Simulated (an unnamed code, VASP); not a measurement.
Two plane-wave programs on Sn

```
Sn
1.0
     2.25953    1.30454    4.19002
    -2.25953    1.30454    4.19002
     0.00000   -2.60908    4.19002
Sn
2
Direct
  0.22754 0.22754 0.22754
  0.77246 0.77246 0.77246
```

Alike in both runs: task relaxation of cell and atoms; functional PBE; k mesh 6 × 6 × 6; occupations gaussian, width 0.1 eV; no spin polarisation.

|  | VASP | unnamed code |
| --- | --- | --- |
| version | VASP 6.6.1 | unnamed code |
| potentials or method | VASP PAW PBE potentials, release 64 (Sn_d), cutoff 600 eV | scalar-relativistic, plane waves, PAW |
| valence electrons in the cell | 28 | 28 |

The unnamed code gave:

```
gap on the k mesh at the Fermi level, each at its own relaxed structure (eV) : none
relaxed volume (Å³/atom)                                                     : 29.47
relaxed cell length with the largest relative difference (Å)                 : 4.431
```

Q: What did VASP give for the same quantities?

A: gap on the k mesh at the Fermi level, each at its own relaxed structure (eV): none; relaxed volume (Å³/atom): 29.47; relaxed cell length with the largest relative difference (Å): 4.395.

A gap of «none» marks a metal or a gap that the smearing closes.

Noted on VASP's run: the volume moved by over 15 %.
